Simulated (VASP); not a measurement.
A run of VASP 6.6.1 is set up as follows.

POSCAR

```
Co2O
1.0
    2.8058730000      0.0000000000      0.0000000000
    0.0000000000      4.5287290000      0.0000000000
    0.0000000000      0.0000000000      4.2717900000
Co O
4 2
Direct
    0.0000000000      0.3250000000      0.2610000000
    0.5000000000      0.1750000000      0.7610000000
    0.0000000000      0.6750000000      0.7390000000
    0.5000000000      0.8250000000      0.2390000000
    0.0000000000      0.0000000000      0.0000000000
    0.5000000000      0.5000000000      0.5000000000
```

The input INCAR.step1:

```
PREC = Accurate
ENCUT = 520
ISMEAR = -1
SIGMA = 0.1
LREAL = F
LASPH = T
NELM = 100
NBANDS = 33
GGA = PE
ALGO = Normal
EDIFF = 1E-4
LWAVE = T
LCHARG = F
```

INCAR.step2

```
PREC = Accurate
ENCUT = 520
EDIFF = 1E-7
ISMEAR = -1
SIGMA = 0.1
LREAL = F
LASPH = T
NELM = 100
ALGO = Normal
ISIF = 2
LWAVE = F
LCHARG = F
METAGGA = R2SCAN
LMIXTAU = T
NBANDS = 33
ISTART = 1
```

Contents of KPOINTS:

```
regular mesh
0
Gamma
  11 7 7
```

Potentials or basis: VASP PAW PBE potentials, release 64 (Co, O).

Launch:

```bash
$ cat potpaw_PBE.64/Co/POTCAR potpaw_PBE.64/O/POTCAR > POTCAR
$ cp INCAR.step1 INCAR
$ mpirun -np 1 vasp_std > vasp.out
$ cp INCAR.step2 INCAR
$ mpirun -np 1 vasp_std > vasp.out
```

Q: Predict the pressure.

A: 14.7 GPa.

Q: What does it give for the largest force?

A: 0.499 eV/Å.

Q: Predict the band gap on the k mesh.

A: Zero (band 24 reaches 10.98 eV, above the bottom of band 25 at 10.60 eV).

Forces on the atoms (eV/Å):
```
Co   0.000 -0.147 -0.476
Co   0.000  0.147 -0.476
Co   0.000  0.147  0.476
Co   0.000 -0.147  0.476
O    0.000  0.000  0.000
O    0.000  0.000  0.000
```

Caveat: the PAW data sets were made with another functional, which shifts forces and pressure a little; the run has no spin polarisation. Spin polarisation is off, so any magnetic state and its effect on volume and gap are missing.

Run time: the r2SCAN single point behind this (6 atoms in its input) took 5.6 min on one MPI rank of Intel Xeon Platinum 8375C (Ice Lake). The host was shared with other jobs, which can slow a run.
